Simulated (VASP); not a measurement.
# PbSe (Fm-3m) in VASP: notebook

PbSe is run at these levels: LDA; tasks: relaxation of cell and atoms, single point.

All numbers are computed with VASP 6.6.1; they aren't measurements. Logs are shortened: lines on timing, memory, paths and dates and some standing lists are left out, and cuts for length are marked.

## 1. The cell of the first run

The structure is cubic, space group Fm-3m (No. 225). Conventional cell: a = 6.120 Å, b = 6.120 Å, c = 6.120 Å, α = 90.00°, β = 90.00°, γ = 90.00°. Within 4.0 Å of Pb (site symmetry m-3m) lie 6 Se at 3.06 Å. Within 4.0 Å of Se (site symmetry m-3m) lie 6 Pb at 3.06 Å.

## 2. Relaxation of cell and atoms, LDA

INCAR reads:

```
PREC = Accurate
ENCUT = 500
EDIFF = 1E-7
ISMEAR = 0
SIGMA = 0.01
LREAL = False
LASPH = True
NELM = 120
ALGO = Normal
ISIF = 3
LWAVE = False
LCHARG = False
IBRION = 2
NSW = 100
EDIFFG = -0.002
GGA_COMPAT = False
NELMIN = 4
```

KPOINTS reads:

```
Automatic mesh
0
Gamma
  10 10 10
```

POSCAR reads:

```
PbSe
1.0
    0.0000000000      3.0600000000      3.0600000000
    3.0600000000      0.0000000000      3.0600000000
    3.0600000000      3.0600000000      0.0000000000
Pb Se
1 1
Direct
    0.0000000000      0.0000000000      0.0000000000
    0.5000000000      0.5000000000      0.5000000000
```

Potentials or basis: VASP PAW LDA potentials, release 64 (Pb_d, Se).

Command:

```console
$ cat potpaw_LDA.64/Pb_d/POTCAR potpaw_LDA.64/Se/POTCAR > POTCAR
$ mpirun -np 1 vasp_std > vasp.out
```

OUTCAR:

```text
PREC = Accurate
   ENCUT = 500
   EDIFF = 1E-7
   ISMEAR = 0
   LREAL = False
   LASPH = True
   NELM = 120
   ISIF = 3
   IBRION = 2
   NSW = 100
   EDIFFG = -0.002
   NELMIN = 4

 ion  position               nearest neighbor table
   1  0.000  0.000  0.000-   2 3.06   2 3.06   2 3.06   2 3.06   2 3.06   2 3.06
   2  0.500  0.500  0.500-   1 3.06   1 3.06   1 3.06   1 3.06   1 3.06   1 3.06

  LATTYP: Found a face centered cubic cell.
 ALAT       =     6.1200000000

  Lattice vectors:

 A1 = (   0.0000000000,   3.0600000000,   3.0600000000)
 A2 = (   3.0600000000,   0.0000000000,   3.0600000000)
 A3 = (   3.0600000000,   3.0600000000,   0.0000000000)

Analysis of symmetry for initial positions (statically):
=====================================================================
 Subroutine PRICEL returns:
 Original cell was already a primitive cell.

 Routine SETGRP: Setting up the symmetry group for a
 face centered cubic supercell.

 Subroutine GETGRP returns: Found 48 space group operations
 (whereof 48 operations were pure point group operations)
 out of a pool of 48 trial point group operations.

The static configuration has the point symmetry O_h .

Analysis of symmetry for dynamics (positions and initial velocities):
=====================================================================
 Subroutine PRICEL returns:
 Original cell was already a primitive cell.

 Routine SETGRP: Setting up the symmetry group for a
 face centered cubic supercell.

 Subroutine GETGRP returns: Found 48 space group operations
 (whereof 48 operations were pure point group operations)
 out of a pool of 48 trial point group operations.

The dynamic configuration has the point symmetry O_h .

 Subroutine INISYM returns: Found 48 space group operations
 (whereof 48 operations are pure point group operations),
 and found     1 'primitive' translations

----------------------------------------------------------------------------------------

                                     Primitive cell

  volume of cell :      57.3052

  direct lattice vectors                    reciprocal lattice vectors
     0.000000000  3.060000000  3.060000000    -0.163398693  0.163398693  0.163398693
     3.060000000  0.000000000  3.060000000     0.163398693 -0.163398693  0.163398693
     3.060000000  3.060000000  0.000000000     0.163398693  0.163398693 -0.163398693

  length of vectors
     4.327493501  4.327493501  4.327493501     0.283014838  0.283014838  0.283014838

  position of ions in fractional coordinates (direct lattice)
     0.000000000  0.000000000  0.000000000
     0.500000000  0.500000000  0.500000000

  ion indices of the primitive-cell ions
   primitive index   ion index
                 1           1
                 2           2

----------------------------------------------------------------------------------------

 KPOINTS: Automatic mesh

Automatic generation of k-mesh.
 Grid dimensions read from file:
 generate k-points for:   10   10   10

 Generating k-lattice:

  Cartesian coordinates                     Fractional coordinates (reciprocal lattice)
    -0.016339869  0.016339869  0.016339869     0.100000000  0.000000000  0.000000000
     0.016339869 -0.016339869  0.016339869     0.000000000  0.100000000  0.000000000
     0.016339869  0.016339869 -0.016339869     0.000000000  0.000000000  0.100000000

  Length of vectors
     0.028301484  0.028301484  0.028301484

  Shift w.r.t. Gamma in fractional coordinates (k-lattice)
     0.000000000  0.000000000  0.000000000

 Subroutine IBZKPT returns following result:
 ===========================================

 Found     47 irreducible k-points:

 Following reciprocal coordinates:
            Coordinates               Weight
  0.000000  0.000000  0.000000      1.000000
  0.100000  0.000000  0.000000      8.000000
  0.200000  0.000000  0.000000      8.000000
  0.300000  0.000000  0.000000      8.000000
  0.400000  0.000000  0.000000      8.000000
  0.500000  0.000000  0.000000      4.000000
[... 16 lines left out ...]
  0.300000  0.300000  0.000000      6.000000
  0.400000  0.300000  0.000000     24.000000
 [... further k-points ...]
   k-points           NKPTS =     47   k-points in BZ     NKDIM =     47   number of bands    NBANDS=     14
   number of dos      NEDOS =    301   number of ions     NIONS =      2
   total plane-waves  NPLWV =  32768
   dimension x,y,z NGX =    32 NGY =   32 NGZ =   32
   dimension x,y,z NGXF=    64 NGYF=   64 NGZF=   64
   ions per type =               1   1
   NGX,Y,Z   is equivalent  to a cutoff of  12.29, 12.29, 12.29 a.u.
   NGXF,Y,Z  is equivalent  to a cutoff of  24.59, 24.59, 24.59 a.u.
 SYSTEM =  unknown system
   PREC   = accura    normal or accurate (medium, high low for compatibility)
   ISTART =      0    job   : 0-new  1-cont  2-samecut
   ICHARG =      2    charge: 1-file 2-atom 10-const
   ISPIN  =      1    spin polarized calculation?
   LNONCOLLINEAR =      F non collinear calculations
   LSORBIT =      F    spin-orbit coupling
   LASPH  =      T    aspherical Exc in radial PAW
   ENCUT  =  500.0 eV  36.75 Ry    6.06 a.u.   7.89  7.89  7.89*2*pi/ulx,y,z
   NELM   =    120;   NELMIN=  4; NELMDL= -5     # of ELM steps
   EDIFF  = 0.1E-06   stopping-criterion for ELM
   LREAL  =      F    real-space projection
   EDIFFG = -.2E-02   stopping-criterion for IOM
   NSW    =    100    number of steps for IOM
   IBRION =      2    ionic relax: 0-MD 1-quasi-New 2-CG
   NFREE  =      1    steps in history (QN), initial steepest desc. (CG)
   ISIF   =      3    stress and relaxation
   ISYM   =      2    0-nonsym 1-usesym 2-fastsym
   POTIM  = 0.5000    time-step for ionic-motion
   TEBEG  =    0.0;   TEEND  =   0.0 temperature during run
   PSTRESS=    0.0 pullay stress
   NELECT =      20.0000    total number of electrons
   NUPDOWN=      -1.0000    fix difference up-down
   EMIN   =  10.00;   EMAX   =-10.00  energy-range for DOS
   EFERMI =   0.00;   METHOD = LEGACY
   ISMEAR =     0;   SIGMA  =   0.01  broadening in eV -4-tet -1-fermi 0-gaus
   EFERMI_NEDOS =   21; number of points for ismear=-14 and -15
   IALGO  =     38    algorithm
   IMIX   =      4    mixing-type and parameters
     AMIX     =   0.40;   BMIX     =  1.00
     AMIX_MAG =   1.60;   BMIX_MAG =  1.00
  volume/ion in A,a.u.               =      28.65       193.36
  Fermi-wavevector in a.u.,A,eV,Ry     =   1.152622  2.178139 18.075836  1.328536
  Thomas-Fermi vector in A             =   2.289271
   LORBIT       =      0    0 simple, 1 ext, 2 COOP (PROOUT), +10 PAW based schemes
   GGA     = CA    functional components
   LHFCALC =     F    Hartree Fock is set to
   AEXX    =    0.0000 exact exchange contribution
   IVDW    =     0    specifies the selected vdW correction
   LEPSILON=     F    determine dielectric tensor
   LRPA    =     F    only Hartree local field effects (RPA)
 conjugate gradient relaxation of ions
 non-spin polarized calculation
 Gauss-broadening in eV      SIGMA  =   0.01
  energy-cutoff  :      500.00
  volume of cell :       57.31
 maximum number of plane-waves:      1476
   NGX = 15   NGY = 15   NGZ = 15

--------------------------------------- Ionic step        1  -------------------------------------------

 number of electron      19.9999997 magnetization

 Free energy of the ion-electron system (eV)
  ---------------------------------------------------
  ext. energy  EPLUGINS =         0.00000000
  ---------------------------------------------------
  free energy    TOTEN  =        -9.44478722 eV

  energy without entropy =       -9.44478722  energy(sigma->0) =       -9.44478722

 E-fermi :   5.0331     XC(G=0):  -9.8480

 val. band max:        4.9183855940   @ k =   0.5000   0.0000   0.0000
 cond. band min:       5.0773466253   @ k =   0.5000   0.0000   0.0000
 fundamental gap:      0.1589610313
 Fermi energy:         5.0330720935

 k-point     1 :       0.0000    0.0000    0.0000
  band No.  band energies     occupation
      1     -11.8631      2.00000
      2     -11.8631      2.00000
      3     -11.8611      2.00000
      4     -11.8611      2.00000
      5     -11.8611      2.00000
      6      -8.7021      2.00000
      7      -1.4643      2.00000
      8       3.0467      2.00000
      9       3.0467      2.00000
     10       3.0467      2.00000
     11       9.5183      0.00000
     12       9.5183      0.00000
     13       9.5183      0.00000
     14      11.3904      0.00000
[... 492 lines left out ...]
  FREE ENERGIE OF THE ION-ELECTRON SYSTEM (eV)
  ---------------------------------------------------
  free  energy   TOTEN  =        -9.4576783294 eV

  energy  without entropy=       -9.4576752866  energy(sigma->0) =       -9.45767681

[... ionic steps 4 to 14 ...]

--------------------------------------- Ionic step       15  -------------------------------------------

 number of electron      20.0000005 magnetization

------------------------ aborting loop because EDIFF is reached ----------------------------------------

  FORCE on cell =-STRESS in cart. coord.  units (eV):
  Direction    XX          YY          ZZ          XY          YZ          ZX
  --------------------------------------------------------------------------------------
  -------------------------------------------------------------------------------------
  Total       -0.0066210     -0.0066210     -0.0066210      0.0000000      0.0000000      0.0000000
  in kB       -0.1919061     -0.1919061     -0.1919061      0.0000000      0.0000000      0.0000000
  external PRESSURE =      -0.1919061 kB  Pullay stress =       0.0000000 kB
[... 57 lines left out ...]
  energy  without entropy=       -9.4576769879  energy(sigma->0) =       -9.45767806

--------------------------------------- Ionic step       17  -------------------------------------------

 number of electron      20.0000005 magnetization

 Free energy of the ion-electron system (eV)
  ---------------------------------------------------
  ext. energy  EPLUGINS =         0.00000000
  ---------------------------------------------------
  free energy    TOTEN  =        -9.45767956 eV

  energy without entropy =       -9.45767719  energy(sigma->0) =       -9.45767837

 E-fermi :   5.4347     XC(G=0): -10.0116

 val. band max:        5.4175341818   @ k =   0.5000   0.0000   0.0000
 cond. band min:       5.4518670550   @ k =   0.5000   0.0000   0.0000
 fundamental gap:      0.0343328732
 Fermi energy:         5.4347006186

 k-point     1 :       0.0000    0.0000    0.0000
  band No.  band energies     occupation
      1     -11.4679      2.00000
      2     -11.4679      2.00000
      3     -11.4639      2.00000
      4     -11.4639      2.00000
      5     -11.4639      2.00000
      6      -8.5525      2.00000
      7      -0.9409      2.00000
      8       3.3440      2.00000
      9       3.3440      2.00000
     10       3.3440      2.00000
     11      10.0631      0.00000
     12      10.0631      0.00000
     13      10.0631      0.00000
     14      11.7779      0.00000
[... 420 lines left out ...]
  FREE ENERGIE OF THE ION-ELECTRON SYSTEM (eV)
  ---------------------------------------------------
  free  energy   TOTEN  =        -9.4576795550 eV

  energy  without entropy=       -9.4576771852  energy(sigma->0) =       -9.45767837

 reached required accuracy - stopping structural energy minimisation
```

It took 1.8 min on 1 thread of Intel Xeon 8481C, shared host; peak memory 0.19 GiB.

Results:

* Free energy: -9.4577 eV
* Relaxed volume: 27.63 Å³/atom
* Relaxed cell: a = 4.276 Å, b = 4.276 Å, c = 4.276 Å, α = 60.00°, β = 60.00°, γ = 60.00°
* Space group after relaxing (to 0.1 Å): Fm-3m (No. 225)
* Energy gained by relaxing: 6.4 meV/atom
* Ionic steps: 17
* Pressure after relaxing: 0.0 GPa
* Band gap on the k mesh: 0.03 eV

Step by step:
| step | energy change (eV) | largest force (eV/Å) | pressure (GPa) | volume (Å³) |
| --- | --- | --- | --- | --- |
| 1 | 0.0000 | 0.0000 | -1.96 | 57.31 |
| 2 | -0.0108 | 0.0000 | 0.81 | 54.45 |
| 3 | -0.0129 | 0.0000 | 0.02 | 55.24 |
| 4 | -0.0129 | 0.0000 | -0.02 | 55.28 |
| 5 | -0.0129 | 0.0000 | -0.02 | 55.28 |
| 6 | -0.0129 | 0.0000 | -0.02 | 55.28 |
| 7 | -0.0129 | 0.0000 | -0.02 | 55.28 |
| 8 | -0.0129 | 0.0000 | -0.02 | 55.28 |
| 9 | -0.0129 | 0.0000 | -0.02 | 55.28 |
| 10 | -0.0129 | 0.0000 | -0.02 | 55.28 |
| 11 | -0.0129 | 0.0000 | -0.02 | 55.28 |
| 12 | -0.0129 | 0.0000 | -0.02 | 55.28 |
| 13 | -0.0129 | 0.0000 | -0.02 | 55.28 |
| 14 | -0.0129 | 0.0000 | -0.02 | 55.28 |
| 15 | -0.0129 | 0.0000 | -0.02 | 55.28 |
| 16 | -0.0129 | 0.0000 | -0.02 | 55.27 |
| 17 | -0.0129 | 0.0000 | -0.01 | 55.26 |

Final structure:
```cif
data_structure
_symmetry_space_group_name_H-M 'P 1'
_symmetry_Int_Tables_number 1
_cell_length_a 4.2755
_cell_length_b 4.2755
_cell_length_c 4.2755
_cell_angle_alpha 60.000
_cell_angle_beta 60.000
_cell_angle_gamma 60.000
_cell_volume 55.26
loop_
_atom_site_label
_atom_site_type_symbol
_atom_site_fract_x
_atom_site_fract_y
_atom_site_fract_z
_atom_site_occupancy
Pb1 Pb 0.00000 0.00000 0.00000 1
Se1 Se 0.50000 0.50000 0.50000 1
```

Caveat: spin-orbit coupling is left out, which moves the levels of the heavy elements.

## 3. Single point, LDA

INCAR reads:

```
SYSTEM = PbSe
PREC = Accurate ; ENCUT = 500
EDIFF = 1E-6 ; ISMEAR = 0
SIGMA = 0.1 ; LREAL = .False.
LASPH = .True. ; NELM = 120
ALGO = Normal ; ISIF = 2
LWAVE = .False. ; LCHARG = .False.
GGA = CA ; NBANDS = 17
GGA_COMPAT = .False.
```

KPOINTS reads:

```
regular mesh
0
Gamma
  6 6 6
  0 0 0
```

POSCAR is that of step 2.

Potentials or basis: VASP PAW LDA potentials, release 64 (Pb_d, Se).

Command:

```console
$ cat potpaw_LDA.64/Pb_d/POTCAR potpaw_LDA.64/Se/POTCAR > POTCAR
$ mpirun -np 1 vasp_std > vasp.out
```

It took 8.9 s on 1 thread of Intel Xeon Platinum 8259CL at 2.50GHz (Skylake/Cascade Lake), shared host; peak memory 0.15 GiB.

It converged, with:

```
Free energy            : -9.4496 eV
Pressure               : -2.1 GPa
Band gap on the k mesh : 0.16 eV
```

Levels at points of the mesh, in eV from the valence-band top:
```
           k point  band 6  band 7  band 8  band 9  band 10  band 11  band 12  band 13  band 14  band 15
(0.00, 0.00, 0.00)  -13.62   -6.38   -1.87   -1.87    -1.87     4.60     4.60     4.60     6.48     6.48
(0.50, 0.00, 0.00)  -12.55   -8.86   -1.45   -1.45     0.00     0.16     1.61     1.61     8.41    10.09
(0.50, 0.50, 0.00)  -12.17   -7.45   -5.02   -3.25    -3.25     3.61     5.51     5.51     5.94    11.33
```

Caveat: spin-orbit coupling is left out, which moves the levels of the heavy elements. A k mesh can miss the band edges.
